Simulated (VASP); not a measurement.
Wanted: the native input for a VASP 6.6.1 run.

| Property | Result |
| --- | --- |
| Task | single point |
| Functional | PBE |
| Potentials or basis | VASP PAW PBE potentials, release 64 (Cd, In_d, S) |
| Cutoff | 520 eV |
| k mesh | 6 × 6 × 3 |
| Occupations | fermi-dirac, width 0.15 eV |
| Spin | no spin polarisation |
| Dipole correction | no |
| Further INCAR settings | ALGO = Normal; EDIFF = 1e-06; NBANDS = 26 |

The structure of CdInS2 lies in POSCAR:

```
CdInS2
1.0
    3.8759086470      0.0000000000      0.0000000000
   -1.9379543235      3.3566353511      0.0000000000
    0.0000000000      0.0000000000      6.8069679829
Cd In S
1 1 2
Direct
    0.0000000000      0.0000000000      0.0000000000
    0.0000000000      0.0000000000      0.5000000000
    0.6666666667      0.3333333333      0.7590673135
    0.3333333333      0.6666666667      0.2409326865
```

These files were run (other wordings do the same):

INCAR

```
ALGO = Normal ; EDIFF = 1E-6
ENCUT = 520 ; GGA = PE
ISIF = 2 ; ISMEAR = -1
LASPH = True ; LCHARG = False
LREAL = False ; LWAVE = False
NBANDS = 26 ; NELM = 100
PREC = Accurate ; SIGMA = 0.15
```

KPOINTS

```
k-points
0
Gamma
  6 6 3
```

Potentials or basis: VASP PAW PBE potentials, release 64 (Cd, In_d, S).

Run with:

```sh
$ cat potpaw_PBE.64/Cd/POTCAR potpaw_PBE.64/In_d/POTCAR potpaw_PBE.64/S/POTCAR > POTCAR
$ mpirun -np 1 vasp_std > vasp.out
```

It gave:

```yaml
Pressure: 0.1 GPa
Largest_force: 0.026 eV/Å
Band_gap_on_the_k_mesh: zero (an odd number of electrons rules out a gap without spin polarisation)
```

Caveat: spin-orbit coupling is left out, which moves the levels of the heavy elements; an odd number of electrons without spin polarisation forces a metal; a magnetic or distorted state may lie lower.

It took 23 s on 1 thread of AMD EPYC 9R45 96-Core Processor (Zen 5) (shared host), peak memory 0.19 GiB.
